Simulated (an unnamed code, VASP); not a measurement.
One calculation of TiCo2, two programs

```xyz
6
Lattice="0.0000 3.2763 3.2763 3.2763 0.0000 3.2763 3.2763 3.2763 0.0000" Properties=species:S:1:pos:R:3 pbc="T T T"
Ti    3.2763    3.2763    3.2763
Ti    4.9145    4.9145    4.9145
Co    0.8191    0.8191    0.8191
Co    0.8191    2.4572    2.4572
Co    2.4572    2.4572    0.8191
Co    2.4572    0.8191    2.4572
```

Alike in both runs: functional PBEsol; k mesh 6 × 6 × 6; occupations gaussian, width 0.1 eV; collinear spin.

The unnamed code relaxed the structure, and its values are those at the end. VASP's run is a single point on that final structure, the one shown.

|  | VASP | unnamed code |
| --- | --- | --- |
| version | VASP 6.6.1 | unnamed code |
| potentials or method | VASP PAW PBE potentials, release 64 (Ti_sv, Co) | scalar-relativistic, plane waves, PAW |
| plane-wave cutoff (eV) | 520 | 420 |
| valence electrons in the cell | 60 | 92 |

The unnamed code gave:

```
gap on the k mesh at the Fermi level (eV)                     : none
pressure (GPa)                                                : 0.1
net moment per atom (μB)                                      : 0.04
size of the moment on the site where the two differ most (μB) : 0.08
```

Q: Which values does VASP return?

A: gap on the k mesh at the Fermi level (eV): none; pressure (GPa): -0.6; net moment per atom (μB): 0.02; size of the moment on the site where the two differ most (μB): 0.03.

VASP's potentials were made for PBE, not for PBEsol. Site moments also hang on the region over which each program counts them. A gap of «none» marks a metal or a gap that the smearing closes. VASP's potentials hold 60 valence electrons a cell and the unnamed code's 92, so a difference there can come from the potentials and not from the codes. The unnamed code's warnings: seeded moment not kept.

Cost of the runs:

- unnamed code: 30 s of wall time on 2 threads of an Intel Xeon Platinum 8488C (Sapphire Rapids), started by `dft run input.yaml --threads 2 --pin off --max-ram 5120MiB --backend cpu --events-out ev --progress --plain --runs-dir out`.

Each time is that of a single run on a host shared with other jobs, which can slow it. The unnamed code's time covers its whole relaxation, of 5 steps. The unnamed code was a development build.
